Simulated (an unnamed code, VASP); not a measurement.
One calculation of Mo, two programs

```xyz
1
Lattice="2.8723 0.0000 0.0000 -1.4361 2.4875 0.0000 0.0000 0.0000 2.5552" Properties=species:S:1:pos:R:3 pbc="T T T"
Mo    0.0000    0.0000    1.2776
```

Change from the starting cell: strain +0.050 along x and y, +0.000 along z, atoms carried along.

Alike in both runs: task single point; functional PBEsol; k mesh 18 × 18 × 18; occupations gaussian, width 0.15 eV; no spin polarisation.

|  | VASP | unnamed code |
| --- | --- | --- |
| version | VASP 6.6.1 | unnamed code |
| potentials or method | VASP PAW PBE potentials, release 64 (Mo_sv) | scalar-relativistic, plane waves, PAW |
| plane-wave cutoff (eV) | 520 | 420 |
| valence electrons in the cell | 14 | 14 |

|  | VASP | unnamed code | unnamed code less VASP |
| --- | --- | --- | --- |
| gap on the k mesh at the Fermi level (eV) | none | none | - |
| pressure (GPa) | -20.0 | -20.3 | -0.33 |
| traceless stress, the component that is largest in VASP (GPa) | 2.41 | 2.23 | -0.173 |

VASP's potentials were made for PBE, not for PBEsol. A gap of «none» marks a metal or a gap that the smearing closes.

Run times:

|  | VASP | unnamed code |
| --- | --- | --- |
| wall time | not given | 4.8 s |
| run on | 1 core | 1 thread |
| processor | Intel Xeon Platinum 8559C (Emerald Rapids) | Arm Neoverse V1 |
| launch command | `mpirun -np 1 vasp_std > vasp.out` | `dft run input.yaml --threads 1 --pin off --max-ram 2560MiB --backend cpu --events-out ev --progress --plain --runs-dir out` |

Each run was timed once on a shared host, so it is rough. A run may also have computed things that aren't shown. The unnamed code was a development build. These times show the scale of the cost.
